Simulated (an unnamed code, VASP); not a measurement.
# Mg3CO3: VASP beside the unnamed code

INCAR

```
PREC = Accurate ; ENCUT = 520
EDIFF = 1E-6 ; ISMEAR = 0
SIGMA = 0.05 ; LREAL = False
LASPH = True ; NELM = 150
ALGO = Normal ; ISIF = 2
LWAVE = False ; LCHARG = True
ISPIN = 2 ; MAGMOM = 0 0 0 0 0 0 2
LORBIT = 11 ; LDIPOL = True
IDIPOL = 3 ; DIPOL = 0.5 0.5 0.336
GGA = PE ; LELF = True
LVHAR = True ; LVACPOTAV = True
NBANDS = 27
```

KPOINTS

```
regular mesh
0
Gamma
  9 9 1
```

Contents of POSCAR:

```
Mg3CO3
1.0
    3.0085896345      0.0000000000      0.0000000000
   -1.5042948172      2.6055150530      0.0000000000
    0.0000000000      0.0000000000     23.0789991983
O Mg C
3 3 1
Direct
    0.3333333333      0.6666666667      0.1733177408
    0.0000000000      0.0000000000      0.2797566348
    0.6666666667      0.3333333333      0.3878522578
    0.6666666667      0.3333333333      0.2265371878
    0.3333333333      0.6666666667      0.3281901435
    0.0000000000      0.0000000000      0.4367173425
    0.8888888889     -0.8888888889      0.5220763299
```

Input for the unnamed code:

```yaml
crystal:
  lattice:
    - [3.0085896345, 0.0, 0.0]
    - [-1.5042948172, 2.605515053, 0.0]
    - [0.0, 0.0, 23.0789991983]
  atoms:
    - { symbol: O, position: [0.3333333333, 0.6666666667, 0.1733177408] }
    - { symbol: Mg, position: [0.6666666667, 0.3333333333, 0.2265371878] }
    - { symbol: O, position: [0.0, 0.0, 0.2797566348] }
    - { symbol: Mg, position: [0.3333333333, 0.6666666667, 0.3281901435] }
    - { symbol: O, position: [0.6666666667, 0.3333333333, 0.3878522578] }
    - { symbol: Mg, position: [0.0, 0.0, 0.4367173425] }
    - { symbol: C, position: [0.8888888889, -0.8888888889, 0.5220763299], spin: 2.0 }
basis:
  ecutwfc: 420
kpoints:
  mp_grid: { grid: [9, 9, 1] }
hamiltonian:
  xc: pbe
  pseudopotentials: { kind: paw, paw: { folder: soft_1 } }
scf:
  occupations: { method: gaussian, width: 0.05 }
output:
  forces: true
  eigenvalues: true
  populations: true
magnetization:
  spin_polarized: true
efield:
  axis: 3
  dipole_correction: true
  ramp_width: 0.04
```

Alike in both runs: task single point; functional PBE; k mesh 9 × 9 × 1; occupations gaussian, width 0.05 eV; collinear spin.

|  | VASP | unnamed code |
| --- | --- | --- |
| version | VASP 6.6.1 | unnamed code |
| potentials or method | VASP PAW PBE potentials, release 64 (O, Mg, C) | scalar-relativistic, plane waves, PAW |
| plane-wave cutoff (eV) | 520 | 420 |
| valence electrons in the cell | 28 | 52 |

```csv
,VASP,unnamed code,unnamed code less VASP
gap on the k mesh at the Fermi level (eV),none,none,-
rms of the force components (eV/Å),0.782,0.737,-0.0450
net moment per atom (μB),0.14,0.27,+0.126
size of the moment on the site where the two differ most (μB),0.02,0.78,+0.765
"work function, face that differs most (eV)",9.90,9.56,-0.336
```

The net moments are unlike, so the other rows may belong to different states. Site moments also hang on the region over which each program counts them. A gap of «none» marks a metal or a gap that the smearing closes. VASP's potentials hold 28 valence electrons a cell and the unnamed code's 52, so a difference there can come from the potentials and not from the codes. The unnamed code's warnings: stability check not made.

How long it took:

- unnamed code: 12 s of wall time on 2 threads of an AMD EPYC 9R45 (Zen 5), started by `dft run input.yaml --threads 2 --pin off --max-ram 6144MiB --backend cpu --events-out ev --progress --plain --runs-dir out`.

Each time is that of a single run on a host shared with other jobs, which can slow it. A run may also have computed things that aren't shown. The unnamed code was a development build.
